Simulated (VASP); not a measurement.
# Sn2C (P3m1) in VASP: single point with PBE

Aim: the single point of Sn2C with PBE.

Program: VASP 6.6.1. These are calculated values, not measurements. Logs are shortened: lines on timing, memory, paths and dates and some standing lists are left out, and cuts for length are marked.

## Step 1: The cell of the first run

The structure is trigonal, space group P3m1 (No. 156). The conventional cell has a = 3.550 Å, b = 3.550 Å, c = 5.907 Å, α = 90.00°, β = 90.00°, γ = 120.00°. Sn (site symmetry 3m) has 1 C at 2.24 Å within 3.0 Å. Within 2.9 Å of Sn (site symmetry 3m) lie 3 C at 2.19 Å. C (site symmetry 3m) has 4 Sn at 2.19 to 2.24 Å within 2.9 Å.

The cell was generated, and may not be a known phase.

## Step 2: Single point, PBE

The input, INCAR:

```
PREC = Accurate
ENCUT = 600
EDIFF = 1E-6
ISMEAR = 0
SIGMA = 0.2
LREAL = F
LASPH = T
NELM = 120
ALGO = Normal
ISIF = 2
LWAVE = F
LCHARG = T
GGA = PE
LELF = T
LVHAR = T
NBANDS = 23
GGA_COMPAT = F
```

The input, KPOINTS:

```
regular mesh
0
Gamma
  7 7 3
```

The input, POSCAR:

```
Sn2C
1.0
    3.5501599344      0.0000000033      0.0000000000
   -1.7750799700      3.0745286890      0.0000000000
    0.0000000000      0.0000000000      5.9065573902
Sn C
2 1
Direct
    0.0000000000      0.0000000000      0.2430017171
    0.6666666667      0.3333333333      0.7532002053
    0.0000000000      0.0000000000      0.6220071776
```

Potentials or basis: VASP PAW PBE potentials, release 64 (Sn_d, C).

Started as:

```sh
$ cat potpaw_PBE.64/Sn_d/POTCAR potpaw_PBE.64/C/POTCAR > POTCAR
$ mpirun -np 1 vasp_std > vasp.out
```

OUTCAR:

```text
PREC = Accurate
   ENCUT = 600
   EDIFF = 1E-6
   ISMEAR = 0
   LREAL = F
   LASPH = T
   NELM = 120
   ISIF = 2
   GGA = PE

 ion  position               nearest neighbor table
   1  0.000  0.000  0.243-   3 2.24   2 3.55   2 3.55   2 3.55   2 3.64   2 3.64   2 3.64
   2  0.667  0.333  0.753-   3 2.19   3 2.19   3 2.19   1 3.55   1 3.55   1 3.55   1 3.64   1 3.64
                             1 3.64
   3  0.000  0.000  0.622-   2 2.19   2 2.19   2 2.19   1 2.24

  LATTYP: Found a hexagonal cell.
 ALAT       =     3.5501599344
 C/A-ratio  =     1.6637440283

  Lattice vectors:

 A1 = (   3.5501599344,   0.0000000033,   0.0000000000)
 A2 = (  -1.7750799700,   3.0745286890,   0.0000000000)
 A3 = (   0.0000000000,   0.0000000000,   5.9065573902)

Analysis of symmetry for initial positions (statically):
=====================================================================
 Subroutine PRICEL returns:
 Original cell was already a primitive cell.

 Routine SETGRP: Setting up the symmetry group for a
 hexagonal supercell.

 Subroutine GETGRP returns: Found  6 space group operations
 (whereof  6 operations were pure point group operations)
 out of a pool of 24 trial point group operations.

The static configuration has the point symmetry C_3v.

Analysis of symmetry for dynamics (positions and initial velocities):
=====================================================================
 Subroutine PRICEL returns:
 Original cell was already a primitive cell.

 Routine SETGRP: Setting up the symmetry group for a
 hexagonal supercell.

 Subroutine GETGRP returns: Found  6 space group operations
 (whereof  6 operations were pure point group operations)
 out of a pool of 24 trial point group operations.

The dynamic configuration has the point symmetry C_3v.

 Subroutine INISYM returns: Found  6 space group operations
 (whereof  6 operations are pure point group operations),
 and found     1 'primitive' translations

----------------------------------------------------------------------------------------

                                     Primitive cell

  volume of cell :      64.4705

  direct lattice vectors                    reciprocal lattice vectors
     3.550159934  0.000000003  0.000000000     0.281677451  0.162626552  0.000000000
    -1.775079970  3.074528689  0.000000000    -0.000000000  0.325253104  0.000000000
     0.000000000  0.000000000  5.906557390     0.000000000  0.000000000  0.169303358

  length of vectors
     3.550159934  3.550159934  5.906557390     0.325253104  0.325253104  0.169303358

  position of ions in fractional coordinates (direct lattice)
     0.000000000  0.000000000  0.243001717
     0.666666667  0.333333333  0.753200205
     0.000000000  0.000000000  0.622007178

  ion indices of the primitive-cell ions
   primitive index   ion index
                 1           1
                 2           2
                 3           3

----------------------------------------------------------------------------------------

 KPOINTS: regular mesh

Automatic generation of k-mesh.
 Grid dimensions read from file:
 generate k-points for:    7    7    3

 Generating k-lattice:

  Cartesian coordinates                     Fractional coordinates (reciprocal lattice)
     0.040239636  0.023232365  0.000000000     0.142857143  0.000000000  0.000000000
    -0.000000000  0.046464729  0.000000000     0.000000000  0.142857143  0.000000000
     0.000000000  0.000000000  0.056434453     0.000000000  0.000000000  0.333333333

  Length of vectors
     0.046464729  0.046464729  0.056434453

  Shift w.r.t. Gamma in fractional coordinates (k-lattice)
     0.000000000  0.000000000  0.000000000

 Subroutine IBZKPT returns following result:
 ===========================================

 Found     20 irreducible k-points:

 Following reciprocal coordinates:
            Coordinates               Weight
  0.000000  0.000000  0.000000      1.000000
  0.142857 -0.000000  0.000000      6.000000
  0.285714 -0.000000  0.000000      6.000000
  0.428571 -0.000000  0.000000      6.000000
  0.142857  0.142857  0.000000      6.000000
  0.285714  0.142857  0.000000     12.000000
[... 12 lines left out ...]
  0.428571  0.142857  0.333333     12.000000
  0.285714  0.285714  0.333333     12.000000
   k-points           NKPTS =     20   k-points in BZ     NKDIM =     20   number of bands    NBANDS=     23
   number of dos      NEDOS =    301   number of ions     NIONS =      3
   total plane-waves  NPLWV =  37632
   dimension x,y,z NGX =    28 NGY =   28 NGZ =   48
   dimension x,y,z NGXF=    56 NGYF=   56 NGZF=   96
   ions per type =               2   1
   NGX,Y,Z   is equivalent  to a cutoff of  13.11, 13.11, 13.51 a.u.
   NGXF,Y,Z  is equivalent  to a cutoff of  26.22, 26.22, 27.02 a.u.
 SYSTEM =  unknown system
   PREC   = accura    normal or accurate (medium, high low for compatibility)
   ISTART =      0    job   : 0-new  1-cont  2-samecut
   ICHARG =      2    charge: 1-file 2-atom 10-const
   ISPIN  =      1    spin polarized calculation?
   LNONCOLLINEAR =      F non collinear calculations
   LSORBIT =      F    spin-orbit coupling
   LASPH  =      T    aspherical Exc in radial PAW
   ENCUT  =  600.0 eV  44.10 Ry    6.64 a.u.   7.09  7.09 11.80*2*pi/ulx,y,z
   NELM   =    120;   NELMIN=  2; NELMDL= -5     # of ELM steps
   EDIFF  = 0.1E-05   stopping-criterion for ELM
   LREAL  =      F    real-space projection
   EDIFFG = 0.1E-04   stopping-criterion for IOM
   NSW    =      0    number of steps for IOM
   IBRION =     -1    ionic relax: 0-MD 1-quasi-New 2-CG
   NFREE  =      0    steps in history (QN), initial steepest desc. (CG)
   ISIF   =      2    stress and relaxation
   ISYM   =      2    0-nonsym 1-usesym 2-fastsym
   POTIM  = 0.5000    time-step for ionic-motion
   TEBEG  =    0.0;   TEEND  =   0.0 temperature during run
   PSTRESS=    0.0 pullay stress
   NELECT =      32.0000    total number of electrons
   NUPDOWN=      -1.0000    fix difference up-down
   EMIN   =  10.00;   EMAX   =-10.00  energy-range for DOS
   EFERMI =   0.00;   METHOD = LEGACY
   ISMEAR =     0;   SIGMA  =   0.20  broadening in eV -4-tet -1-fermi 0-gaus
   EFERMI_NEDOS =   21; number of points for ismear=-14 and -15
   IALGO  =     38    algorithm
   IMIX   =      4    mixing-type and parameters
     AMIX     =   0.40;   BMIX     =  1.00
     AMIX_MAG =   1.60;   BMIX_MAG =  1.00
  volume/ion in A,a.u.               =      21.49       145.02
  Fermi-wavevector in a.u.,A,eV,Ry     =   1.296198  2.449458 22.859530  1.680128
  Thomas-Fermi vector in A             =   2.427669
   LORBIT       =      0    0 simple, 1 ext, 2 COOP (PROOUT), +10 PAW based schemes
   GGA     = PE    functional components
   LHFCALC =     F    Hartree Fock is set to
   AEXX    =    0.0000 exact exchange contribution
   IVDW    =     0    specifies the selected vdW correction
   LEPSILON=     F    determine dielectric tensor
   LRPA    =     F    only Hartree local field effects (RPA)
 non-spin polarized calculation
 Gauss-broadening in eV      SIGMA  =   0.20
  energy-cutoff  :      600.00
  volume of cell :       64.47
 maximum number of plane-waves:      2167
   NGX = 15   NGY = 15   NGZ = 23

 number of electron      32.0000002 magnetization

 Free energy of the ion-electron system (eV)
  ---------------------------------------------------
  ext. energy  EPLUGINS =         0.00000000
  ---------------------------------------------------
  free energy    TOTEN  =       -14.61750875 eV

  energy without entropy =      -14.59477531  energy(sigma->0) =      -14.60614203

 E-fermi :   7.1792     XC(G=0): -10.2152

 val. band max:        7.1659591272   @ k =   0.1429   0.1429   0.3333
 cond. band min:       7.4506958128   @ k =   0.2857   0.2857   0.0000
 fundamental gap:      0.2847366856
 Fermi energy:         7.1791778449

 k-point     1 :       0.0000    0.0000    0.0000
  band No.  band energies     occupation
      1     -14.2415      2.00000
      2     -14.1819      2.00000
      3     -14.1819      2.00000
      4     -14.1721      2.00000
      5     -14.1721      2.00000
      6     -14.1317      2.00000
[... 15 lines left out ...]
     22      13.3861      0.00000
     23      16.4750      0.00000

 k-point     2 :       0.1429   -0.0000    0.0000
  band No.  band energies     occupation
      1     -14.2357      2.00000
      2     -14.1929      2.00000
      3     -14.1735      2.00000
      4     -14.1727      2.00000
      5     -14.1569      2.00000
      6     -14.1211      2.00000
[... 15 lines left out ...]
     22      13.7899      0.00000
     23      15.9310      0.00000

 k-point     3 :       0.2857   -0.0000    0.0000
  band No.  band energies     occupation
      1     -14.2526      2.00000
      2     -14.1936      2.00000
      3     -14.1713      2.00000
      4     -14.1691      2.00000
      5     -14.1234      2.00000
      6     -14.1214      2.00000
[... 15 lines left out ...]
     22      14.2899      0.00000
     23      15.0084      0.00000

 k-point     4 :       0.4286   -0.0000    0.0000
  band No.  band energies     occupation
      1     -14.2761      2.00000
      2     -14.1980      2.00000
      3     -14.1723      2.00000
      4     -14.1698      2.00000
      5     -14.1168      2.00000
      6     -14.0923      2.00000
[... 15 lines left out ...]
     22      14.4992      0.00000
     23      14.9718      0.00000

 k-point     5 :       0.1429    0.1429    0.0000
  band No.  band energies     occupation
      1     -14.2369      2.00000
      2     -14.1990      2.00000
      3     -14.1720      2.00000
      4     -14.1656      2.00000
      5     -14.1400      2.00000
      6     -14.1195      2.00000
[... 330 lines left out ...]
 k-point    18 :      -0.1429    0.4286    0.3333
  band No.  band energies     occupation
      1     -14.2569      2.00000
      2     -14.1916      2.00000
      3     -14.1696      2.00000
      4     -14.1655      2.00000
      5     -14.1225      2.00000
      6     -14.1114      2.00000
[... 15 lines left out ...]
     22      14.6623      0.00000
     23      15.4038      0.00000

 k-point    19 :       0.4286    0.1429    0.3333
  band No.  band energies     occupation
      1     -14.2675      2.00000
      2     -14.1881      2.00000
      3     -14.1721      2.00000
      4     -14.1664      2.00000
      5     -14.1170      2.00000
      6     -14.0973      2.00000
[... 15 lines left out ...]
     22      14.5911      0.00000
     23      15.5055      0.00000

 k-point    20 :       0.2857    0.2857    0.3333
  band No.  band energies     occupation
      1     -14.2542      2.00000
      2     -14.1820      2.00000
      3     -14.1698      2.00000
      4     -14.1457      2.00000
      5     -14.1191      2.00000
      6     -14.1080      2.00000
[... 15 lines left out ...]
     22      14.9864      0.00000
     23      15.9827      0.00000

------------------------ aborting loop because EDIFF is reached ----------------------------------------

  FORCE on cell =-STRESS in cart. coord.  units (eV):
  Direction    XX          YY          ZZ          XY          YZ          ZX
  --------------------------------------------------------------------------------------
  -------------------------------------------------------------------------------------
  Total        0.2832007      0.2832007     -0.0694952      0.0000000     -0.0000000     -0.0000000
  in kB        7.0379140      7.0379140     -1.7270489      0.0000000     -0.0000000     -0.0000000
  external PRESSURE =       4.1162597 kB  Pullay stress =       0.0000000 kB

 VOLUME and BASIS-vectors are now :
 -----------------------------------------------------------------------------
  energy-cutoff  :      600.00
  volume of cell :       64.47
      direct lattice vectors                 reciprocal lattice vectors
     3.550159934  0.000000003  0.000000000     0.281677451  0.162626552  0.000000000
    -1.775079970  3.074528689  0.000000000    -0.000000000  0.325253104  0.000000000
     0.000000000  0.000000000  5.906557390     0.000000000  0.000000000  0.169303358

 POSITION                                       TOTAL-FORCE (eV/Angst)
 -----------------------------------------------------------------------------------
      0.00000      0.00000      1.43530        -0.000000      0.000000     -0.003330
      1.77508      1.02484      4.44882         0.000000     -0.000000     -0.002129
      0.00000      0.00000      3.67392        -0.000000      0.000000      0.005459
 -----------------------------------------------------------------------------------
    total drift:                               -0.000000      0.000000     -0.000020

  FREE ENERGIE OF THE ION-ELECTRON SYSTEM (eV)
  ---------------------------------------------------
  free  energy   TOTEN  =       -14.6175087523 eV

  energy  without entropy=      -14.5947753067  energy(sigma->0) =      -14.60614203
```

Run time: 31 s. Hardware: 1 thread of Intel Xeon (Emerald Rapids), shared host; peak memory 0.2 GiB.

Results:

| Property | Result |
| --- | --- |
| Free energy | -14.6175 eV |
| Pressure | 0.4 GPa |
| Largest force | 0.005 eV/Å |
| Band gap on the k mesh | zero (bands 16 and 17 overlap by 2.64 eV) |

Forces on the atoms (eV/Å):
```
Sn   0.000  0.000 -0.003
Sn   0.000  0.000 -0.002
C    0.000  0.000  0.005
```

Stress tensor (GPa, compression positive):
```
 0.70  0.00  0.00
 0.00  0.70  0.00
 0.00  0.00 -0.17
```

Levels at points of the mesh, in eV from the Fermi level:
| k point | band 14 | band 15 | band 16 | band 17 | band 18 | band 19 |
| --- | --- | --- | --- | --- | --- | --- |
| (0.00, 0.00, 0.00) | -0.93 | -0.93 | 1.30 | 2.83 | 5.97 | 5.97 |

Caveat: spin-orbit coupling is left out, which moves the levels of the heavy elements.

The gap in the log of VASP goes by the Fermi energy; the results here count the filled bands.